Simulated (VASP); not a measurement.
Here is a VASP 6.6.1 calculation.

The input POSCAR:

```
BaS
1.0
    0.0000000000      3.1694207800      3.1694207800
    3.1694207800      0.0000000000      3.1694207800
    3.1694207800      3.1694207800      0.0000000000
Ba S
1 1
Direct
    0.0000000000      0.0000000000      0.0000000000
    0.5000000000      0.5000000000      0.5000000000
```

INCAR.step1

```
ALGO = Normal ; EDIFF = 1E-4
ENCUT = 520 ; GGA = PE
ISMEAR = -1 ; LASPH = T
LCHARG = F ; LREAL = F
LWAVE = T ; NELM = 80
PREC = Accurate ; SIGMA = 0.02
```

File INCAR.step2:

```
ALGO = Normal ; EDIFF = 1E-7
EDIFFG = -0.01 ; ENCUT = 520
IBRION = 2 ; ISIF = 2
ISMEAR = -1 ; ISTART = 1
LASPH = T ; LCHARG = F
LMIXTAU = T ; LREAL = F
LWAVE = F ; METAGGA = R2SCAN
NELM = 80 ; NSW = 50
PREC = Accurate ; SIGMA = 0.02
```

KPOINTS

```
k-points
0
Gamma
  8 8 8
```

Potentials or basis: VASP PAW PBE potentials, release 64 (Ba_sv, S).

Launch:

```console
$ cat potpaw_PBE.64/Ba_sv/POTCAR potpaw_PBE.64/S/POTCAR > POTCAR
$ cp INCAR.step1 INCAR
$ mpirun -np 1 vasp_std > vasp.out
$ cp INCAR.step2 INCAR
$ mpirun -np 1 vasp_std > vasp.out
```

Q: Predict the band gap on the k mesh.

A: 2.42 eV (least direct gap 2.54 eV).

Final structure:
```cif
data_structure
_symmetry_space_group_name_H-M 'P 1'
_symmetry_Int_Tables_number 1
_cell_length_a 4.4822
_cell_length_b 4.4822
_cell_length_c 4.4822
_cell_angle_alpha 60.000
_cell_angle_beta 60.000
_cell_angle_gamma 60.000
_cell_volume 63.68
loop_
_atom_site_label
_atom_site_type_symbol
_atom_site_fract_x
_atom_site_fract_y
_atom_site_fract_z
_atom_site_occupancy
Ba1 Ba 0.00000 0.00000 0.00000 1
S1 S 0.50000 0.50000 0.50000 1
```

Caveat: the relaxation stopped at its first step, so nothing moved; spin-orbit coupling is left out, which moves the levels of the heavy elements. r2SCAN opens gaps a little over a GGA but as a rule still falls short of measured ones.

The r2SCAN relaxation behind this (2 atoms in its input) needed 2.4 min on one MPI rank of virtual AMD Turin. The host was shared with other jobs, which can slow a run.
